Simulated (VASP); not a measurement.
# AlB16N16 in VASP: notebook

AlB16N16 is run at these levels: PBE; tasks: single point.

Everything below comes from runs of VASP 6.6.1. Logs are shortened: lines on timing, memory, paths and dates and some standing lists are left out, and cuts for length are marked.

## 1. The cell of the first run

The cell holds a slab with vacuum, 33 atoms: a = 10.040 Å, b = 10.040 Å, c = 12.000 Å, α = 90.00°, β = 90.00°, γ = 120.00°.

## 2. Single point, PBE, collinear spin

Contents of INCAR:

```
PREC = Accurate
ENCUT = 520
EDIFF = 1E-6
ISMEAR = 0
SIGMA = 0.02
LREAL = Auto
LASPH = T
NELM = 200
ALGO = Normal
ISIF = 2
LWAVE = F
LCHARG = F
ISPIN = 2
MAGMOM = 0 0 0 0 0 0 0 0 0 0 0 0 0 0 0 0 0 0 0 0 0 0 0 0 0 0 0 0 0 0 0 0 0.18
LORBIT = 11
GGA = PE
NBANDS = 92
GGA_COMPAT = F
NELMDL = -8
```

Contents of KPOINTS:

```
regular mesh
0
Gamma
  1 1 1
```

Contents of POSCAR:

```
AlB16N16
1.0
   10.0400000000      0.0000000000      0.0000000000
   -5.0200000000      8.6948950000      0.0000000000
    0.0000000000      0.0000000000     12.0000000000
B N Al
16 16 1
Direct
   -0.0024973485      0.0003949444      0.0867075000
   -0.0033280315      0.2516867656      0.0839189167
   -0.0040476104      0.5006241018      0.0819084167
   -0.0039723398      0.7502606990      0.0825745000
    0.2461850989      0.0004682058      0.0777320833
    0.2462655055      0.2503294174      0.0786631667
    0.2460422176      0.5006521643      0.0798371667
    0.2458741410      0.7504401146      0.0801330833
    0.4956736813      0.0004531395      0.0785073333
    0.4958625148      0.2503427586      0.0778197500
    0.4958552196      0.5004351404      0.0791420833
    0.4955936491      0.7502681746      0.0805996667
    0.7442284530      0.0001073043      0.0883840833
    0.7453345910      0.2501749590      0.0812530000
    0.7458428279      0.5003966120      0.0807915833
    0.7455789750      0.7502007787      0.0833071667
    0.1632796012      0.0839253378      0.0777642500
    0.1625698145      0.3336928163      0.0804224167
    0.1624175924      0.5836118780      0.0808042500
    0.1624551726      0.8336344487      0.0802785833
    0.4125613716      0.0837944564      0.0767243333
    0.4126802805      0.3338691267      0.0778638333
    0.4124064368      0.5836423557      0.0792050833
    0.4123495530      0.8336040861      0.0795970000
    0.6619287289      0.0839078563      0.0801868333
    0.6625820136      0.3338630311      0.0795091667
    0.6625706292      0.5837850831      0.0804529167
    0.6621066558      0.8333049450      0.0834748333
    0.9126765862      0.0838007820      0.0906820000
    0.9124854697      0.3335852819      0.0833288333
    0.9125441096      0.5836746735      0.0820413333
    0.9125100868      0.8335910899      0.0853419167
    0.9011556687      1.0584079509      0.3052085000
```

Potentials or basis: VASP PAW PBE potentials, release 64 (B, N, Al).

On the command line:

```console
> cat potpaw_PBE.64/B/POTCAR potpaw_PBE.64/N/POTCAR potpaw_PBE.64/Al/POTCAR > POTCAR
> mpirun -np 1 vasp_gam > vasp.out
```

OUTCAR:

```text
PREC = Accurate
   ENCUT = 520
   EDIFF = 1E-6
   ISMEAR = 0
   LREAL = Auto
   LASPH = T
   NELM = 200
   ISIF = 2
   ISPIN = 2
   LORBIT = 11
   GGA = PE
   NELMDL = -8

 ion  position               nearest neighbor table
   1  0.998  0.000  0.087-  17 1.45  32 1.45  29 1.46
   2  0.997  0.252  0.084-  18 1.44  30 1.44  29 1.46
   3  0.996  0.501  0.082-  31 1.45  19 1.45  30 1.45
   4  0.996  0.750  0.083-  20 1.45  31 1.45  32 1.45
   5  0.246  0.000  0.078-  17 1.45  21 1.45  20 1.45
   6  0.246  0.250  0.079-  17 1.45  22 1.45  18 1.45
[... 24 lines left out ...]
  31  0.913  0.584  0.082-   3 1.45   4 1.45  15 1.45
  32  0.913  0.834  0.085-   1 1.45   4 1.45  16 1.45
  33  0.901  0.058  0.305-

  LATTYP: Found a hexagonal cell.
 ALAT       =    10.0400000000
 C/A-ratio  =     1.1952191235

  Lattice vectors:

 A1 = (  10.0400000000,   0.0000000000,   0.0000000000)
 A2 = (  -5.0200000000,   8.6948950000,   0.0000000000)
 A3 = (   0.0000000000,   0.0000000000,  12.0000000000)

Analysis of symmetry for initial positions (statically):
=====================================================================
 Subroutine PRICEL returns:
 Original cell was already a primitive cell.

 Routine SETGRP: Setting up the symmetry group for a
 hexagonal supercell.

 Subroutine GETGRP returns: Found  1 space group operations
 (whereof  1 operations were pure point group operations)
 out of a pool of 24 trial point group operations.

The static configuration has the point symmetry C_1 .

Analysis of symmetry for dynamics (positions and initial velocities):
=====================================================================
 Subroutine PRICEL returns:
 Original cell was already a primitive cell.

 Routine SETGRP: Setting up the symmetry group for a
 hexagonal supercell.

 Subroutine GETGRP returns: Found  1 space group operations
 (whereof  1 operations were pure point group operations)
 out of a pool of 24 trial point group operations.

The dynamic configuration has the point symmetry C_1 .

Analysis of structural, dynamic, and magnetic symmetry:
=====================================================================
 Subroutine PRICEL returns:
 Original cell was already a primitive cell.

 Routine SETGRP: Setting up the symmetry group for a
 hexagonal supercell.

 Subroutine GETGRP returns: Found  1 space group operations
 (whereof  1 operations were pure point group operations)
 out of a pool of 24 trial point group operations.

The overall configuration has the point symmetry C_1 .

 Subroutine INISYM returns: Found  1 space group operations
 (whereof  1 operations are pure point group operations),
 and found     1 'primitive' translations

----------------------------------------------------------------------------------------

                                     Primitive cell

  volume of cell :    1047.5609

  direct lattice vectors                    reciprocal lattice vectors
    10.040000000  0.000000000  0.000000000     0.099601594  0.057505007  0.000000000
    -5.020000000  8.694895000  0.000000000     0.000000000  0.115010014  0.000000000
     0.000000000  0.000000000 12.000000000     0.000000000  0.000000000  0.083333333

  length of vectors
    10.040000000 10.039999953 12.000000000     0.115010014  0.115010014  0.083333333

  position of ions in fractional coordinates (direct lattice)
     0.997502651  0.000394944  0.086707500
     0.996671969  0.251686766  0.083918917
     0.995952390  0.500624102  0.081908417
     0.996027660  0.750260699  0.082574500
     0.246185099  0.000468206  0.077732083
     0.246265505  0.250329417  0.078663167
[... 25 lines left out ...]
     0.912510087  0.833591090  0.085341917
     0.901155669  0.058407951  0.305208500

  ion indices of the primitive-cell ions
   primitive index   ion index
                 1           1
                 2           2
                 3           3
                 4           4
                 5           5
                 6           6
[... 25 lines left out ...]
                32          32
                33          33

----------------------------------------------------------------------------------------

 KPOINTS: regular mesh

Automatic generation of k-mesh.
 Grid dimensions read from file:
 generate k-points for:    1    1    1

 Generating k-lattice:

  Cartesian coordinates                     Fractional coordinates (reciprocal lattice)
     0.099601594  0.057505007  0.000000000     1.000000000  0.000000000  0.000000000
     0.000000000  0.115010014  0.000000000     0.000000000  1.000000000  0.000000000
     0.000000000  0.000000000  0.083333333     0.000000000  0.000000000  1.000000000

  Length of vectors
     0.115010014  0.115010014  0.083333333

  Shift w.r.t. Gamma in fractional coordinates (k-lattice)
     0.000000000  0.000000000  0.000000000

 Subroutine IBZKPT returns following result:
 ===========================================

 Found      1 irreducible k-points:

 Following reciprocal coordinates:
            Coordinates               Weight
  0.000000  0.000000  0.000000      1.000000
   k-points           NKPTS =      1   k-points in BZ     NKDIM =      1   number of bands    NBANDS=     92
   number of dos      NEDOS =    301   number of ions     NIONS =     33
   total plane-waves  NPLWV = 576000
   dimension x,y,z NGX =    80 NGY =   80 NGZ =   90
   dimension x,y,z NGXF=   160 NGYF=  160 NGZF=  180
   ions per type =              16  16   1
   NGX,Y,Z   is equivalent  to a cutoff of  13.25, 13.25, 12.47 a.u.
   NGXF,Y,Z  is equivalent  to a cutoff of  26.49, 26.49, 24.94 a.u.
 SYSTEM =  unknown system
   PREC   = accura    normal or accurate (medium, high low for compatibility)
   ISTART =      0    job   : 0-new  1-cont  2-samecut
   ICHARG =      2    charge: 1-file 2-atom 10-const
   ISPIN  =      2    spin polarized calculation?
   LNONCOLLINEAR =      F non collinear calculations
   LSORBIT =      F    spin-orbit coupling
   LASPH  =      T    aspherical Exc in radial PAW
   ENCUT  =  520.0 eV  38.22 Ry    6.18 a.u.  18.67 18.67 22.31*2*pi/ulx,y,z
   NELM   =    200;   NELMIN=  2; NELMDL= -8     # of ELM steps
   EDIFF  = 0.1E-05   stopping-criterion for ELM
   LREAL  =      T    real-space projection
   EDIFFG = 0.1E-04   stopping-criterion for IOM
   NSW    =      0    number of steps for IOM
   IBRION =     -1    ionic relax: 0-MD 1-quasi-New 2-CG
   NFREE  =      0    steps in history (QN), initial steepest desc. (CG)
   ISIF   =      2    stress and relaxation
   ISYM   =      2    0-nonsym 1-usesym 2-fastsym
   POTIM  = 0.5000    time-step for ionic-motion
   TEBEG  =    0.0;   TEEND  =   0.0 temperature during run
   PSTRESS=    0.0 pullay stress
   NELECT =     131.0000    total number of electrons
   NUPDOWN=      -1.0000    fix difference up-down
   EMIN   =  10.00;   EMAX   =-10.00  energy-range for DOS
   EFERMI =   0.00;   METHOD = LEGACY
   ISMEAR =     0;   SIGMA  =   0.02  broadening in eV -4-tet -1-fermi 0-gaus
   EFERMI_NEDOS =   21; number of points for ismear=-14 and -15
   IALGO  =     38    algorithm
   IMIX   =      4    mixing-type and parameters
     AMIX     =   0.40;   BMIX     =  1.00
     AMIX_MAG =   1.60;   BMIX_MAG =  1.00
  volume/ion in A,a.u.               =      31.74       214.22
  Fermi-wavevector in a.u.,A,eV,Ry     =   0.818664  1.547050  9.118762  0.670210
  Thomas-Fermi vector in A             =   1.929331
   LORBIT       =     11    0 simple, 1 ext, 2 COOP (PROOUT), +10 PAW based schemes
   GGA     = PE    functional components
   LHFCALC =     F    Hartree Fock is set to
   AEXX    =    0.0000 exact exchange contribution
   IVDW    =     0    specifies the selected vdW correction
   LEPSILON=     F    determine dielectric tensor
   LRPA    =     F    only Hartree local field effects (RPA)
 spin polarized calculation
 Gauss-broadening in eV      SIGMA  =   0.02
  energy-cutoff  :      520.00
  volume of cell :     1047.56
 maximum number of plane-waves:     14138
 NGX is ok and might be reduce to    80
   NGX = 37   NGY = 37   NGZ = 45

 number of electron     131.0000001 magnetization       1.0000004

 Free energy of the ion-electron system (eV)
  ---------------------------------------------------
  ext. energy  EPLUGINS =         0.00000000
  ---------------------------------------------------
  free energy    TOTEN  =      -281.79639276 eV

  energy without entropy =     -281.79639276  energy(sigma->0) =     -281.79639276

 E-fermi :  -0.3257     XC(G=0):  -3.9030

 val. band max:       -0.4281032436   @ k =   0.0000   0.0000   0.0000
 cond. band min:      -0.0616292619   @ k =   0.0000   0.0000   0.0000
 fundamental gap:      0.3664739817
 Fermi energy:        -0.3257078065

 spin component 1

 k-point     1 :       0.0000    0.0000    0.0000
  band No.  band energies     occupation
      1     -21.1565      1.00000
      2     -20.1122      1.00000
      3     -20.0221      1.00000
      4     -19.9942      1.00000
      5     -19.9738      1.00000
      6     -19.9692      1.00000
[... 69 lines left out ...]
     76       2.2297      0.00000
     77       2.2307      0.00000
 Fermi energy:        -0.3257078065

 spin component 2

 k-point     1 :       0.0000    0.0000    0.0000
  band No.  band energies     occupation
      1     -21.1497      1.00000
      2     -20.1046      1.00000
      3     -20.0161      1.00000
      4     -19.9895      1.00000
      5     -19.9661      1.00000
      6     -19.9629      1.00000
[... 69 lines left out ...]
     76       2.2424      0.00000
     77       2.2526      0.00000
 [bands above 77 left out]

------------------------ aborting loop because EDIFF is reached ----------------------------------------

  FORCE on cell =-STRESS in cart. coord.  units (eV):
  Direction    XX          YY          ZZ          XY          YZ          ZX
  --------------------------------------------------------------------------------------
  -------------------------------------------------------------------------------------
  Total        2.6593229      1.9756493     -0.3198575      0.0362294     -0.0803669     -0.0297576
  in kB        4.0672640      3.0216290     -0.4892016      0.0554106     -0.1229160     -0.0455124
  external PRESSURE =       2.1998971 kB  Pullay stress =       0.0000000 kB

 VOLUME and BASIS-vectors are now :
 -----------------------------------------------------------------------------
  energy-cutoff  :      520.00
  volume of cell :     1047.56
      direct lattice vectors                 reciprocal lattice vectors
    10.040000000  0.000000000  0.000000000     0.099601594  0.057505007  0.000000000
    -5.020000000  8.694895000  0.000000000     0.000000000  0.115010014  0.000000000
     0.000000000  0.000000000 12.000000000     0.000000000  0.000000000  0.083333333

 POSITION                                       TOTAL-FORCE (eV/Angst)
 -----------------------------------------------------------------------------------
     10.01294      0.00343      1.04049        -0.011897     -0.005817     -0.002649
      8.74312      2.18839      1.00703        -0.010098     -0.005112     -0.005237
      7.48623      4.35287      0.98290        -0.002857     -0.001661      0.002564
      6.23381      6.52344      0.99089        -0.009599      0.006913     -0.000572
      2.46935      0.00407      0.93278        -0.005942     -0.003898      0.004098
      1.21585      2.17659      0.94396        -0.004763      0.001320      0.000662
[... 25 lines left out ...]
      4.97697      7.24799      1.02410         0.004698     -0.008241     -0.012904
      8.75440      0.50785      3.66250        -0.013451     -0.030310     -0.000439
 -----------------------------------------------------------------------------------
    total drift:                                0.001096     -0.022807      0.001767

  FREE ENERGIE OF THE ION-ELECTRON SYSTEM (eV)
  ---------------------------------------------------
  free  energy   TOTEN  =      -281.7963927641 eV

  energy  without entropy=     -281.7963927641  energy(sigma->0) =     -281.79639276

 total charge

# of ion       s       p       d       tot
------------------------------------------
    1        0.733   1.417   0.000   2.151
    2        0.738   1.423   0.000   2.161
    3        0.738   1.423   0.000   2.161
    4        0.738   1.422   0.000   2.160
    5        0.739   1.425   0.000   2.164
    6        0.738   1.420   0.000   2.159
[... 25 lines left out ...]
   32        1.223   2.787   0.000   4.010
   33        0.609   0.155   0.000   0.764
--------------------------------------------------
tot         31.980  67.537   0.000  99.518

 magnetization (x)

# of ion       s       p       d       tot
------------------------------------------
    1        0.001   0.012   0.000   0.013
    2        0.000   0.000   0.000   0.000
    3        0.000   0.001   0.000   0.001
    4       -0.000   0.000   0.000   0.000
    5        0.000   0.004   0.000   0.005
    6        0.000   0.001   0.000   0.001
[... 25 lines left out ...]
   32        0.001   0.008   0.000   0.009
   33       -0.003   0.125   0.000   0.122
--------------------------------------------------
tot          0.003   0.202   0.000   0.204
```

Run time: 25 min. Hardware: 1 thread of Intel Xeon 8259CL, shared host; peak memory 1.5 GiB.

What came out:

| Quantity | Value |
| --- | --- |
| Free energy | -281.7964 eV |
| Largest force | 0.033 eV/Å |
| Net moment | 1.00 μB per cell |
| Site moments | B +0.01, +0.00, -0.00, +0.02 (each value once); N +0.01, -0.00, +0.00 (each value once); Al +0.12 μB |
| Valence electrons inside the program's atomic spheres | B 2.15, 2.16 (each value once); N 4.02, 4.01, 3.99 (each value once); Al 0.76 |

Forces in eV/Å, atoms in the order of the input:
```
B   -0.012 -0.006 -0.003
B   -0.010 -0.005 -0.005
B   -0.003 -0.002  0.003
B   -0.010  0.007 -0.001
B   -0.006 -0.004  0.004
B   -0.005  0.001  0.001
B   -0.005 -0.003  0.002
B   -0.006 -0.003  0.001
B   -0.005 -0.003 -0.006
B   -0.001  0.004 -0.003
B    0.004 -0.002 -0.002
B   -0.012 -0.007  0.002
B   -0.001  0.000 -0.003
B    0.005  0.007 -0.005
B    0.009  0.005  0.004
B    0.019  0.004 -0.003
N    0.002  0.003  0.012
N    0.006  0.001  0.011
N    0.009  0.004 -0.002
N    0.011  0.003 -0.004
N    0.006  0.002  0.000
N    0.001  0.003  0.000
N    0.003  0.005  0.007
N    0.012  0.005  0.004
N    0.006  0.003 -0.002
N   -0.004 -0.004 -0.002
N   -0.008 -0.001  0.002
N    0.004  0.010  0.010
N    0.003  0.005  0.012
N   -0.001  0.006 -0.012
N    0.001 -0.002 -0.010
N    0.005 -0.008 -0.013
Al  -0.013 -0.030  0.000
```

Caveat: the k points lie up to 0.72 Å⁻¹ apart; there is no dipole correction, which matters where the two faces differ.

## 3. Single point, PBE, collinear spin

Contents of INCAR:

```
SYSTEM = AlB16N16
PREC = Accurate ; ENCUT = 520
EDIFF = 1E-6 ; ISMEAR = 0
SIGMA = 0.02 ; LREAL = Auto
LASPH = .TRUE. ; NELM = 200
ALGO = Normal ; ISIF = 2
LWAVE = .FALSE. ; LCHARG = .FALSE.
ISPIN = 2 ; MAGMOM = 0 0 0 0 0 0 0 0 0 0 0 0 0 0 0 0 0 0 0 0 0 0 0 0 0 0 0 0 0 0 0 0 0.18
LORBIT = 11 ; GGA = PE
NBANDS = 92 ; GGA_COMPAT = .FALSE.
NELMDL = -8
```

Contents of KPOINTS:

```
regular mesh
0
G
  1 1 1
  0 0 0
```

Contents of POSCAR:

```
AlB16N16
1.0
   10.0400000000      0.0000000000      0.0000000000
   -5.0200000000      8.6948950000      0.0000000000
    0.0000000000      0.0000000000     12.0000000000
B N Al
16 16 1
Direct
   -0.0019540596     -0.0003698722      0.0844976667
   -0.0011109774      0.2519435830      0.0878580000
   -0.0023313762      0.5006322676      0.0809143333
   -0.0024154512      0.7501694960      0.0808209167
    0.2475945121      0.0001700998      0.0812981667
    0.2477957929      0.2507250519      0.0805585000
    0.2477487296      0.5004542321      0.0784441667
    0.2475203233      0.7502478178      0.0802466667
    0.4971547987      0.0000894778      0.0815340833
    0.4974455641      0.2502309689      0.0798795000
    0.4974625799      0.5002833272      0.0779563333
    0.4972581100      0.7499666183      0.0782775000
    0.7458057951     -0.0012866170      0.0874941667
    0.7473894121      0.2504491429      0.0823535000
    0.7475365289      0.5003003487      0.0794432500
    0.7470556746      0.7499384409      0.0799524167
    0.1640773230      0.0836281519      0.0826961667
    0.1649108381      0.3341565367      0.0797225000
    0.1641764373      0.5837245878      0.0799418333
    0.1641208497      0.8336588308      0.0809670000
    0.4140269503      0.0835527054      0.0807525833
    0.4142409081      0.3335608998      0.0789690833
    0.4141755722      0.5835503476      0.0770817500
    0.4140758368      0.8336158171      0.0800614167
    0.6638871897      0.0836654152      0.0839414167
    0.6641387862      0.3335827517      0.0797902500
    0.6641781879      0.5834860570      0.0785619167
    0.6635853396      0.8328246632      0.0789861667
    0.9141296339      0.0836098653      0.0910031667
    0.9141130790      0.3339803413      0.0832178333
    0.9142080037      0.5837564456      0.0800435833
    0.9141180127      0.8336633162      0.0819957500
    0.8913196071      1.1046362262      0.3049041667
```

Potentials or basis: VASP PAW PBE potentials, release 64 (B, N, Al).

On the command line:

```console
> cat potpaw_PBE.64/B/POTCAR potpaw_PBE.64/N/POTCAR potpaw_PBE.64/Al/POTCAR > POTCAR
> mpirun -np 1 vasp_gam > vasp.out
```

Run time: 22 min. Hardware: 1 thread of Intel Xeon 8259CL, shared host; peak memory 1.4 GiB.

It converged, with:

```
Free energy                                           : -281.7997 eV
Largest force                                         : 0.023 eV/Å
Net moment                                            : 1.00 μB per cell
Site moments                                          : B -0.00, +0.02, +0.00, +0.01 (each value once); N -0.00, +0.01, +0.00 (each value once); Al +0.12 μB
Valence electrons inside the program's atomic spheres : B 2.16, 2.15 (each value once); N 4.01, 4.02, 3.99 (each value once); Al 0.76
```

Forces on the atoms (eV/Å):
```
B   -0.003  0.015  0.013
B    0.018 -0.008 -0.007
B    0.001 -0.004  0.004
B    0.002 -0.003 -0.003
B   -0.001  0.000  0.001
B   -0.003 -0.006  0.006
B    0.003 -0.001  0.010
B    0.000 -0.001  0.000
B   -0.001  0.003 -0.003
B    0.002  0.000 -0.001
B    0.000 -0.001  0.003
B    0.008  0.000 -0.003
B    0.012  0.016 -0.004
B    0.000  0.000 -0.001
B   -0.003 -0.004  0.000
B   -0.006 -0.002 -0.007
N    0.000  0.010 -0.010
N    0.005  0.002 -0.008
N    0.000 -0.002 -0.005
N   -0.003  0.001  0.001
N   -0.001  0.002 -0.001
N    0.002  0.002 -0.005
N    0.003  0.002 -0.008
N    0.000 -0.001  0.004
N   -0.006  0.003 -0.001
N    0.000  0.007 -0.001
N    0.002  0.002 -0.001
N    0.005 -0.014  0.007
N   -0.011 -0.009  0.018
N   -0.014 -0.003  0.008
N   -0.005  0.002  0.000
N   -0.009 -0.009  0.003
Al   0.004  0.001 -0.010
```

Levels at points of the mesh, in eV from the Fermi level:
Spin up:
```csv
k point,band 64,band 65,band 66,band 67,band 68,band 69
"(0.00, 0.00, 0.00)",-4.13,-3.90,-0.17,0.23,1.13,1.52
```
Spin down:
```
           k point  band 61  band 62  band 63  band 64  band 65  band 66  band 67  band 68  band 69  band 70
(0.00, 0.00, 0.00)    -4.30    -4.16    -4.12    -4.12    -3.53     0.41     0.85     1.33     1.54     1.63
```

Caveat: the k points lie up to 0.72 Å⁻¹ apart; there is no dipole correction, which matters where the two faces differ.
